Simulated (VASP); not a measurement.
# GaP (sol2) (Imm2) in VASP: notebook, part 2 of 2

VASP 6.6.1. Earlier steps stand in the parts before.

### Step 3. Relaxation of the atoms, PBEsol (strained cell)

INCAR reads:

```
SYSTEM = GaP
ALGO = Normal ; EDIFF = 1E-7
EDIFFG = -0.002 ; ENCUT = 450
GGA = PS ; GGA_COMPAT = .FALSE.
IBRION = 2 ; ISIF = 2
ISMEAR = 0 ; LASPH = .TRUE.
LCHARG = .FALSE. ; LREAL = .FALSE.
LWAVE = .FALSE. ; NELM = 120
NELMIN = 4 ; NSW = 60
PREC = Accurate ; SIGMA = 0.02
```

KPOINTS reads:

```
k-points
0
G
  8 8 8
  0 0 0
```

POSCAR reads:

```
GaP
1.0
   -0.0144187471      2.7066615199      2.7310594790
    2.7066615199     -0.0144187471      2.7310594790
    2.6922427728      2.6922427728      0.0000000000
Ga P
1 1
Direct
   -0.0007734212     -0.0007734212      0.0007734212
    0.2507734212      0.2507734212      0.2492265788
```

Potentials or basis: VASP PAW PBE potentials, release 64 (Ga_d, P).

Started as:

```sh
> cat potpaw_PBE.64/Ga_d/POTCAR potpaw_PBE.64/P/POTCAR > POTCAR
> mpirun -np 1 vasp_std > vasp.out
```

OUTCAR:

```text
SYSTEM = GaP
   EDIFF = 1E-7
   EDIFFG = -0.002
   ENCUT = 450
   GGA = PS
   IBRION = 2
   ISIF = 2
   ISMEAR = 0
   LASPH = .TRUE.
   LREAL = .FALSE.
   NELM = 120
   NELMIN = 4
   NSW = 60
   PREC = Accurate

 ion  position               nearest neighbor table
   1  0.999  0.999  0.001-   2 2.35   2 2.35   2 2.35   2 2.35
   2  0.251  0.251  0.249-   1 2.35   1 2.35   1 2.35   1 2.35

  LATTYP: Found a body centered orthorhombic cell.
 ALAT       =     3.8074062425
 B/A-ratio  =     1.0107113276
 C/A-ratio  =     1.4346036672

  Lattice vectors:

 A1 = (   0.0144187471,  -2.7066615199,  -2.7310594790)
 A2 = (  -0.0144187471,   2.7066615199,  -2.7310594790)
 A3 = (   2.7066615199,  -0.0144187471,   2.7310594790)

Analysis of symmetry for initial positions (statically):
=====================================================================
 Subroutine PRICEL returns:
 Original cell was already a primitive cell.

 Routine SETGRP: Setting up the symmetry group for a
 body centered orthorhombic supercell.

 Subroutine GETGRP returns: Found  4 space group operations
 (whereof  4 operations were pure point group operations)
 out of a pool of  8 trial point group operations.

The static configuration has the point symmetry C_2v.

Analysis of symmetry for dynamics (positions and initial velocities):
=====================================================================
 Subroutine PRICEL returns:
 Original cell was already a primitive cell.

 Routine SETGRP: Setting up the symmetry group for a
 body centered orthorhombic supercell.

 Subroutine GETGRP returns: Found  4 space group operations
 (whereof  4 operations were pure point group operations)
 out of a pool of  8 trial point group operations.

The dynamic configuration has the point symmetry C_2v.

 Subroutine INISYM returns: Found  4 space group operations
 (whereof  4 operations are pure point group operations),
 and found     1 'primitive' translations

----------------------------------------------------------------------------------------

                                     Primitive cell

  volume of cell :      40.0144

  direct lattice vectors                    reciprocal lattice vectors
    -0.014418747  2.706661520  2.731059479    -0.183750552  0.183750552  0.183079132
     2.706661520 -0.014418747  2.731059479     0.183750552 -0.183750552  0.183079132
     2.692242773  2.692242773  0.000000000     0.185718764  0.185718764 -0.183079132

  length of vectors
     3.845115130  3.845115130  3.807406242     0.317878120  0.317878120  0.320157598

  position of ions in fractional coordinates (direct lattice)
     0.999226579  0.999226579  0.000773421
     0.250773421  0.250773421  0.249226579

  ion indices of the primitive-cell ions
   primitive index   ion index
                 1           1
                 2           2

[... 106 lines left out ...]
  volume of cell :       40.01
 maximum number of plane-waves:       889
   NGX = 13   NGY = 13   NGZ = 13

--------------------------------------- Ionic step        1  -------------------------------------------

 number of electron      18.0000010 magnetization

 Free energy of the ion-electron system (eV)
  ---------------------------------------------------
  ext. energy  EPLUGINS =         0.00000000
  ---------------------------------------------------
  free energy    TOTEN  =        -9.91883290 eV

  energy without entropy =       -9.91883290  energy(sigma->0) =       -9.91883290

------------------------ aborting loop because EDIFF is reached ----------------------------------------

  FORCE on cell =-STRESS in cart. coord.  units (eV):
  Direction    XX          YY          ZZ          XY          YZ          ZX
  --------------------------------------------------------------------------------------
  -------------------------------------------------------------------------------------
  Total        0.1280376      0.1280376     -0.0446763      0.1810803      0.0000000      0.0000000
  in kB        5.1266238      5.1266238     -1.7888393      7.2504515      0.0000000      0.0000000
  external PRESSURE =       2.8214694 kB  Pullay stress =       0.0000000 kB

 VOLUME and BASIS-vectors are now :
 -----------------------------------------------------------------------------
  energy-cutoff  :      450.00
  volume of cell :       40.01
      direct lattice vectors                 reciprocal lattice vectors
    -0.014418747  2.706661520  2.731059479    -0.183750552  0.183750552  0.183079132
     2.706661520 -0.014418747  2.731059479     0.183750552 -0.183750552  0.183079132
     2.692242773  2.692242773  0.000000000     0.185718764  0.185718764 -0.183079132

 POSITION                                       TOTAL-FORCE (eV/Angst)
 -----------------------------------------------------------------------------------
      2.69224      2.69224      5.45789         0.000000      0.000000      0.002577
      1.34612      1.34612      1.36975         0.000000      0.000000     -0.002577
 -----------------------------------------------------------------------------------
    total drift:                               -0.000000     -0.000000      0.000224

  FREE ENERGIE OF THE ION-ELECTRON SYSTEM (eV)
  ---------------------------------------------------
  free  energy   TOTEN  =        -9.9188329044 eV

  energy  without entropy=       -9.9188329044  energy(sigma->0) =       -9.91883290

--------------------------------------- Ionic step        2  -------------------------------------------

 number of electron      18.0000010 magnetization

 Free energy of the ion-electron system (eV)
  ---------------------------------------------------
  ext. energy  EPLUGINS =         0.00000000
  ---------------------------------------------------
  free energy    TOTEN  =        -9.91883323 eV

  energy without entropy =       -9.91883323  energy(sigma->0) =       -9.91883323

 E-fermi :   4.8266     XC(G=0): -10.0739

 val. band max:        4.7492888115   @ k =   0.0000   0.0000   0.0000
 cond. band min:       6.1595057301   @ k =   0.5000   0.0000   0.5000
 fundamental gap:      1.4102169187
 Fermi energy:         4.8265954999

 k-point     1 :       0.0000    0.0000    0.0000
  band No.  band energies     occupation
      1      -9.8761      2.00000
      2      -9.8735      2.00000
      3      -9.8732      2.00000
      4      -9.7705      2.00000
      5      -9.7695      2.00000
      6      -7.9243      2.00000
      7       4.6522      2.00000
      8       4.6620      2.00000
      9       4.7493      2.00000
     10       6.5279      0.00000
     11       8.4423      0.00000
     12       8.5300      0.00000
     13       8.5700      0.00000
[... 354 lines left out ...]
  band No.  band energies     occupation
      1      -9.9222      2.00000
      2      -9.8565      2.00000
      3      -9.8538      2.00000
      4      -9.7781      2.00000
      5      -9.7632      2.00000
      6      -7.1902      2.00000
      7       1.3479      2.00000
      8       3.4913      2.00000
      9       3.5842      2.00000
     10       7.5834      0.00000
     11       8.6177      0.00000
     12      10.2252      0.00000
     13      10.3304      0.00000

 [... further k-points ...]
[... 5 lines left out ...]
  --------------------------------------------------------------------------------------
  -------------------------------------------------------------------------------------
  Total        0.1280338      0.1280338     -0.0446512      0.1829310      0.0000000      0.0000000
  in kB        5.1264700      5.1264700     -1.7878327      7.3245521      0.0000000      0.0000000
  external PRESSURE =       2.8217024 kB  Pullay stress =       0.0000000 kB

 VOLUME and BASIS-vectors are now :
 -----------------------------------------------------------------------------
  energy-cutoff  :      450.00
  volume of cell :       40.01
      direct lattice vectors                 reciprocal lattice vectors
    -0.014418747  2.706661520  2.731059479    -0.183750552  0.183750552  0.183079132
     2.706661520 -0.014418747  2.731059479     0.183750552 -0.183750552  0.183079132
     2.692242773  2.692242773  0.000000000     0.185718764  0.185718764 -0.183079132

 POSITION                                       TOTAL-FORCE (eV/Angst)
 -----------------------------------------------------------------------------------
      2.69224      2.69224      5.45802        -0.000000     -0.000000     -0.000067
      1.34612      1.34612      1.36963         0.000000      0.000000      0.000067
 -----------------------------------------------------------------------------------
    total drift:                               -0.000000     -0.000000      0.000044

  FREE ENERGIE OF THE ION-ELECTRON SYSTEM (eV)
  ---------------------------------------------------
  free  energy   TOTEN  =        -9.9188332325 eV

  energy  without entropy=       -9.9188332325  energy(sigma->0) =       -9.91883323

 reached required accuracy - stopping structural energy minimisation
```

CONTCAR:

```text
GaP
   1.00000000000000
    -0.0144187471000000    2.7066615198999999    2.7310594789999998
     2.7066615198999999   -0.0144187471000000    2.7310594789999998
     2.6922427727999998    2.6922427727999998    0.0000000000000000
  Ga              P
     1     1
Direct
     0.9992493378530831    0.9992493378530831    0.0007506621469169
     0.2507506621469169    0.2507506621469169    0.2492493378530831

  0.00000000E+00  0.00000000E+00  0.00000000E+00
  0.00000000E+00  0.00000000E+00  0.00000000E+00
```

It took 91 s on 1 thread of Intel Xeon 8259CL, shared host; peak memory 0.18 GiB.

What came out:

```
Free energy               : -9.9188 eV
Energy gained by relaxing : 0.0 meV/atom
Ionic steps               : 2
Pressure after relaxing   : 0.3 GPa
Band gap on the k mesh    : 1.41 eV, indirect (least direct gap 1.78 eV)
```

Stress tensor (GPa, compression positive):
```
 0.51  0.73  0.00
 0.73  0.51  0.00
 0.00  0.00 -0.18
```

Final structure:
```
Ga P
1.0
    -0.01442    2.70666    2.73106
     2.70666   -0.01442    2.73106
     2.69224    2.69224    0.00000
Ga P
1 1
Cartesian
  2.6922 2.6922 5.4580
  1.3461 1.3461 1.3696
```

Caveat: the cell differs from its parent crystal (strained cell); the PAW data sets were made with another functional, which shifts forces and pressure a little. A k mesh can miss the band edges.
